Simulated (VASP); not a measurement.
# TaHO2 (P-6m2) in VASP: further runs

The runs below take TaHO2 through single point, relaxation of cell and atoms, with PBE.

Program: VASP 6.6.1. These are calculated values, not measurements. Logs are shortened: lines on timing, memory, paths and dates and some standing lists are left out, and cuts for length are marked.

## 1. The cell of the first run

It takes space group P-6m2 (No. 187, hexagonal). The conventional cell has a = 2.944 Å, b = 2.944 Å, c = 5.601 Å, α = 90.00°, β = 90.00°, γ = 120.00°. Ta (site symmetry -6m2) has 6 O at 2.10 Å within 2.8 Å. H (site symmetry -6m2) has 6 O at 2.31 Å and 6 H at 2.94 Å within 3.1 Å. Within 2.8 Å of O (site symmetry 3m) lie 3 Ta at 2.10 Å and 3 H at 2.31 Å and 1 O at 2.46 Å.

## 2. Single point, PBE

Input file INCAR:

```
SYSTEM = TaHO2
ALGO = Normal
EDIFF = 1E-7
ENCUT = 520
GGA = PE
ISIF = 2
ISMEAR = 0
LASPH = .True.
LCHARG = .False.
LREAL = .False.
LWAVE = .False.
NBANDS = 34
NELM = 100
PREC = Accurate
SIGMA = 0.2
```

Input file KPOINTS:

```
k-points
0
Gamma
  8 4 4
  0 0 0
```

Input file POSCAR:

```
TaHO2
1.0
    1.4717972446     -2.5492276061      0.0000000000
   -4.4153917339     -2.5492276061      0.0000000000
    0.0000000000      0.0000000000     -5.6014139300
Ta H O
2 2 4
Direct
    0.5000000000      0.8333333333      0.0000000000
    0.0000000000      0.3333333333      0.0000000000
    0.0000000000      0.6666666667      0.5000000000
    0.5000000000      0.1666666667      0.5000000000
    1.0000000000      1.0000000000      0.7799709948
    0.5000000000      0.5000000000      0.7799709948
    1.0000000000      1.0000000000      0.2200290052
    0.5000000000      0.5000000000      0.2200290052
```

Potentials or basis: VASP PAW PBE potentials, release 64 (Ta_pv, H, O).

The run is started by

```console
$ cat potpaw_PBE.64/Ta_pv/POTCAR potpaw_PBE.64/H/POTCAR potpaw_PBE.64/O/POTCAR > POTCAR
$ mpirun -np 1 vasp_std > vasp.out
```

OUTCAR:

```text
SYSTEM = TaHO2
   EDIFF = 1E-7
   ENCUT = 520
   GGA = PE
   ISIF = 2
   ISMEAR = 0
   LASPH = .True.
   LREAL = .False.
   NELM = 100
   PREC = Accurate

 ion  position               nearest neighbor table
   1  0.500  0.833  0.000-   6 2.10   8 2.10   7 2.10   5 2.10   5 2.10   7 2.10   2 2.94   2 2.94
                             2 2.94   2 2.94
   2  0.000  0.333  0.000-   5 2.10   7 2.10   6 2.10   8 2.10   6 2.10   8 2.10   1 2.94   1 2.94
                             1 2.94   1 2.94
   3  0.000  0.667  0.500-
   4  0.500  0.167  0.500-
   5  0.000  0.000  0.780-   2 2.10   1 2.10   1 2.10
   6  0.500  0.500  0.780-   1 2.10   2 2.10   2 2.10
   7  0.000  0.000  0.220-   2 2.10   1 2.10   1 2.10
   8  0.500  0.500  0.220-   1 2.10   2 2.10   2 2.10

  LATTYP: Found a simple orthorhombic cell.
 ALAT       =     2.9435944892
 B/A-ratio  =     1.7320508076
 C/A-ratio  =     1.9029162986

  Lattice vectors:

 A1 = (   1.4717972446,  -2.5492276061,   0.0000000000)
 A2 = (  -4.4153917339,  -2.5492276061,   0.0000000000)
 A3 = (   0.0000000000,   0.0000000000,  -5.6014139300)

Analysis of symmetry for initial positions (statically):
=====================================================================
 Subroutine PRICEL returns following result:

  LATTYP: Found a hexagonal cell.
 ALAT       =     2.9435944892
 C/A-ratio  =     1.9029162986

  Lattice vectors:

 A1 = (  -1.4717972446,   2.5492276061,   0.0000000000)
 A2 = (   2.9435944893,   0.0000000000,   0.0000000000)
 A3 = (   0.0000000000,   0.0000000000,  -5.6014139300)

   2 primitive cells build up your supercell.

 Routine SETGRP: Setting up the symmetry group for a
 simple orthorhombic supercell.

 Subroutine GETGRP returns: Found  4 space group operations
 (whereof  4 operations were pure point group operations)
 out of a pool of  8 trial point group operations.

The static configuration has the point symmetry C_2v.

Analysis of symmetry for dynamics (positions and initial velocities):
=====================================================================
 Subroutine PRICEL returns following result:

  LATTYP: Found a hexagonal cell.
 ALAT       =     2.9435944892
 C/A-ratio  =     1.9029162986

  Lattice vectors:

 A1 = (  -1.4717972446,   2.5492276061,   0.0000000000)
 A2 = (   2.9435944893,   0.0000000000,   0.0000000000)
 A3 = (   0.0000000000,   0.0000000000,  -5.6014139300)

   2 primitive cells build up your supercell.

 Routine SETGRP: Setting up the symmetry group for a
 simple orthorhombic supercell.

 Subroutine GETGRP returns: Found  4 space group operations
 (whereof  4 operations were pure point group operations)
 out of a pool of  8 trial point group operations.

The dynamic configuration has the point symmetry C_2v.

 Subroutine INISYM returns: Found  4 space group operations
 (whereof  4 operations are pure point group operations),
 and found     2 'primitive' translations

----------------------------------------------------------------------------------------

                                     Primitive cell

  volume of cell :      42.0324

  direct lattice vectors                    reciprocal lattice vectors
    -1.471797245  2.549227606  0.000000000     0.000000000  0.392275683  0.000000000
     2.943594489  0.000000000  0.000000000     0.339720707  0.196137841  0.000000000
     0.000000000  0.000000000 -5.601413930     0.000000000  0.000000000 -0.178526353

  length of vectors
     2.943594489  2.943594489  5.601413930     0.392275683  0.392275683  0.178526353

  position of ions in fractional coordinates (direct lattice)
     0.666666667  0.333333333  0.000000000
     0.333333333  0.666666667  0.500000000
     0.000000000  0.000000000  0.779970995
     0.000000000  0.000000000  0.220029005

  ion indices of the primitive-cell ions
   primitive index   ion index
                 1           1
                 2           4
                 3           6
                 4           8

----------------------------------------------------------------------------------------

 KPOINTS: k-points

Automatic generation of k-mesh.
 Grid dimensions read from file:
 generate k-points for:    8    4    4

 Generating k-lattice:

  Cartesian coordinates                     Fractional coordinates (reciprocal lattice)
     0.021232544 -0.036775845  0.000000000     0.125000000  0.000000000  0.000000000
    -0.042465088 -0.024517230  0.000000000     0.000000000  0.250000000  0.000000000
     0.000000000  0.000000000 -0.044631588     0.000000000  0.000000000  0.250000000

  Length of vectors
     0.042465088  0.049034460  0.044631588

  Shift w.r.t. Gamma in fractional coordinates (k-lattice)
     0.000000000  0.000000000  0.000000000

 Subroutine IBZKPT returns following result:
 ===========================================

 Found     45 irreducible k-points:

 Following reciprocal coordinates:
            Coordinates               Weight
  0.000000  0.000000  0.000000      1.000000
  0.125000  0.000000  0.000000      2.000000
  0.250000  0.000000  0.000000      2.000000
  0.375000  0.000000  0.000000      2.000000
  0.500000  0.000000  0.000000      1.000000
  0.000000  0.250000  0.000000      2.000000
[... 16 lines left out ...]
  0.250000  0.250000  0.250000      8.000000
  0.375000  0.250000  0.250000      8.000000
 [... further k-points ...]
   k-points           NKPTS =     45   k-points in BZ     NKDIM =     45   number of bands    NBANDS=     34
   number of dos      NEDOS =    301   number of ions     NIONS =      8
   total plane-waves  NPLWV =  40320
   dimension x,y,z NGX =    24 NGY =   40 NGZ =   42
   dimension x,y,z NGXF=    48 NGYF=   80 NGZF=   84
   ions per type =               2   2   4
   NGX,Y,Z   is equivalent  to a cutoff of  13.55, 13.04, 12.47 a.u.
   NGXF,Y,Z  is equivalent  to a cutoff of  27.11, 26.09, 24.93 a.u.
 SYSTEM =  TaHO2
   PREC   = accura    normal or accurate (medium, high low for compatibility)
   ISTART =      0    job   : 0-new  1-cont  2-samecut
   ICHARG =      2    charge: 1-file 2-atom 10-const
   ISPIN  =      1    spin polarized calculation?
   LNONCOLLINEAR =      F non collinear calculations
   LSORBIT =      F    spin-orbit coupling
   LASPH  =      T    aspherical Exc in radial PAW
   ENCUT  =  520.0 eV  38.22 Ry    6.18 a.u.   5.47  9.48 10.41*2*pi/ulx,y,z
   NELM   =    100;   NELMIN=  2; NELMDL= -5     # of ELM steps
   EDIFF  = 0.1E-06   stopping-criterion for ELM
   LREAL  =      F    real-space projection
   EDIFFG = 0.1E-05   stopping-criterion for IOM
   NSW    =      0    number of steps for IOM
   IBRION =     -1    ionic relax: 0-MD 1-quasi-New 2-CG
   NFREE  =      0    steps in history (QN), initial steepest desc. (CG)
   ISIF   =      2    stress and relaxation
   ISYM   =      2    0-nonsym 1-usesym 2-fastsym
   POTIM  = 0.5000    time-step for ionic-motion
   TEBEG  =    0.0;   TEEND  =   0.0 temperature during run
   PSTRESS=    0.0 pullay stress
   NELECT =      48.0000    total number of electrons
   NUPDOWN=      -1.0000    fix difference up-down
   EMIN   =  10.00;   EMAX   =-10.00  energy-range for DOS
   EFERMI =   0.00;   METHOD = LEGACY
   ISMEAR =     0;   SIGMA  =   0.20  broadening in eV -4-tet -1-fermi 0-gaus
   EFERMI_NEDOS =   21; number of points for ismear=-14 and -15
   IALGO  =     38    algorithm
   IMIX   =      4    mixing-type and parameters
     AMIX     =   0.40;   BMIX     =  1.00
     AMIX_MAG =   1.60;   BMIX_MAG =  1.00
  volume/ion in A,a.u.               =      10.51        70.91
  Fermi-wavevector in a.u.,A,eV,Ry     =   1.358159  2.566548 25.097236  1.844595
  Thomas-Fermi vector in A             =   2.485016
   LORBIT       =      0    0 simple, 1 ext, 2 COOP (PROOUT), +10 PAW based schemes
   GGA     = PE    functional components
   LHFCALC =     F    Hartree Fock is set to
   AEXX    =    0.0000 exact exchange contribution
   IVDW    =     0    specifies the selected vdW correction
   LEPSILON=     F    determine dielectric tensor
   LRPA    =     F    only Hartree local field effects (RPA)
 non-spin polarized calculation
 Gauss-broadening in eV      SIGMA  =   0.20
  energy-cutoff  :      520.00
  volume of cell :       84.06
 maximum number of plane-waves:      2292
 NGX is ok and might be reduce to    24
   NGX = 11   NGY = 19   NGZ = 21

 number of electron      48.0000021 magnetization

 Free energy of the ion-electron system (eV)
  ---------------------------------------------------
  ext. energy  EPLUGINS =         0.00000000
  ---------------------------------------------------
  free energy    TOTEN  =       -58.57729585 eV

  energy without entropy =      -58.50321850  energy(sigma->0) =      -58.54025718

 E-fermi :   3.3882     XC(G=0): -10.9435

 val. band max:        3.3620017686   @ k =   0.3750   0.0000   0.0000
 cond. band min:       3.4037618427   @ k =   0.1250   0.5000   0.2500
 fundamental gap:      0.0417600740
 Fermi energy:         3.3882152125

 k-point     1 :       0.0000    0.0000    0.0000
  band No.  band energies     occupation
      1     -32.2309      2.00000
      2     -31.8760      2.00000
      3     -31.6198      2.00000
      4     -31.3797      2.00000
      5     -31.1514      2.00000
      6     -31.1497      2.00000
[... 26 lines left out ...]
     33       8.1796      0.00000
     34       8.8791      0.00000

 k-point     2 :       0.1250    0.0000    0.0000
  band No.  band energies     occupation
      1     -32.1828      2.00000
      2     -31.8482      2.00000
      3     -31.6107      2.00000
      4     -31.4825      2.00000
      5     -31.2792      2.00000
      6     -31.1788      2.00000
[... 26 lines left out ...]
     33       8.4132      0.00000
     34       9.1058      0.00000

 k-point     3 :       0.2500    0.0000    0.0000
  band No.  band energies     occupation
      1     -32.0585      2.00000
      2     -31.7762      2.00000
      3     -31.7090      2.00000
      4     -31.5930      2.00000
      5     -31.5842      2.00000
      6     -31.2630      2.00000
[... 26 lines left out ...]
     33       9.3154      0.00000
     34       9.7468      0.00000

 k-point     4 :       0.3750    0.0000    0.0000
  band No.  band energies     occupation
      1     -32.0117      2.00000
      2     -31.8873      2.00000
      3     -31.7770      2.00000
      4     -31.6892      2.00000
      5     -31.5892      2.00000
      6     -31.4048      2.00000
[... 26 lines left out ...]
     33       9.3451      0.00000
     34       9.7061      0.00000

 k-point     5 :       0.5000    0.0000    0.0000
  band No.  band energies     occupation
      1     -32.0413      2.00000
      2     -32.0413      2.00000
      3     -31.6202      2.00000
      4     -31.6202      2.00000
      5     -31.5922      2.00000
      6     -31.5922      2.00000
[... 621 lines left out ...]
 k-point    22 :       0.1250    0.2500    0.2500
  band No.  band energies     occupation
      1     -32.0619      2.00000
      2     -31.8144      2.00000
      3     -31.6464      2.00000
      4     -31.4357      2.00000
      5     -31.4318      2.00000
      6     -31.2130      2.00000
[... 26 lines left out ...]
     33       8.7332      0.00000
     34       8.7398      0.00000

 k-point    23 :       0.2500    0.2500    0.2500
  band No.  band energies     occupation
      1     -32.0424      2.00000
      2     -31.7499      2.00000
      3     -31.7151      2.00000
      4     -31.6203      2.00000
      5     -31.5910      2.00000
      6     -31.2673      2.00000
[... 26 lines left out ...]
     33       9.1574      0.00000
     34       9.7058      0.00000

 k-point    24 :       0.3750    0.2500    0.2500
  band No.  band energies     occupation
      1     -32.1205      2.00000
      2     -32.0032      2.00000
      3     -31.6746      2.00000
      4     -31.6038      2.00000
      5     -31.5877      2.00000
      6     -31.3533      2.00000
[... 26 lines left out ...]
     33       9.4664      0.00000
     34       9.8218      0.00000

 [... further k-points ...]

------------------------ aborting loop because EDIFF is reached ----------------------------------------

  FORCE on cell =-STRESS in cart. coord.  units (eV):
  Direction    XX          YY          ZZ          XY          YZ          ZX
  --------------------------------------------------------------------------------------
  -------------------------------------------------------------------------------------
  Total        0.3700982      0.3865174      0.4215679     -0.0142194      0.0000000      0.0000000
  in kB        7.0536408      7.3665708      8.0345927     -0.2710053      0.0000000      0.0000000
  external PRESSURE =       7.4849348 kB  Pullay stress =       0.0000000 kB

 VOLUME and BASIS-vectors are now :
 -----------------------------------------------------------------------------
  energy-cutoff  :      520.00
  volume of cell :       84.06
      direct lattice vectors                 reciprocal lattice vectors
     1.471797245 -2.549227606  0.000000000     0.169860353 -0.294206762  0.000000000
    -4.415391734 -2.549227606  0.000000000    -0.169860353 -0.098068921  0.000000000
     0.000000000  0.000000000 -5.601413930     0.000000000  0.000000000 -0.178526353

 POSITION                                       TOTAL-FORCE (eV/Angst)
 -----------------------------------------------------------------------------------
     -2.94359     -3.39897      0.00000         0.063123      0.036444      0.000000
     -1.47180     -0.84974      0.00000         0.063123      0.036444      0.000000
     -2.94359     -1.69949     -2.80071        -0.001307     -0.000755      0.000000
     -0.00000     -1.69949     -2.80071        -0.001307     -0.000755      0.000000
      0.00000      0.00000     -4.36894        -0.030908     -0.017845      0.097017
     -1.47180     -2.54923     -4.36894        -0.030908     -0.017845      0.097017
      0.00000      0.00000     -1.23247        -0.030908     -0.017845     -0.097017
     -1.47180     -2.54923     -1.23247        -0.030908     -0.017845     -0.097017
 -----------------------------------------------------------------------------------
    total drift:                                0.000053      0.000030      0.000000

  FREE ENERGIE OF THE ION-ELECTRON SYSTEM (eV)
  ---------------------------------------------------
  free  energy   TOTEN  =       -58.5772958515 eV

  energy  without entropy=      -58.5032184991  energy(sigma->0) =      -58.54025718
```

Wall time 49 s (1 thread of Intel Xeon 6975P-C (Granite Rapids), shared host); peak memory 0.26 GiB.

Results:

```yaml
Free_energy: -58.5773 eV
Pressure: 0.7 GPa
Largest_force: 0.103 eV/Å
Band_gap_on_the_k_mesh: zero (bands 24 and 25 overlap by 0.70 eV)
```

Forces on the atoms (eV/Å):
```
Ta   0.063  0.036  0.000
Ta   0.063  0.036  0.000
H   -0.001 -0.001  0.000
H   -0.001 -0.001  0.000
O   -0.031 -0.018  0.097
O   -0.031 -0.018  0.097
O   -0.031 -0.018 -0.097
O   -0.031 -0.018 -0.097
```

Caveat: spin-orbit coupling is left out, which moves the levels of the heavy elements.

[end of part 1 of 2]
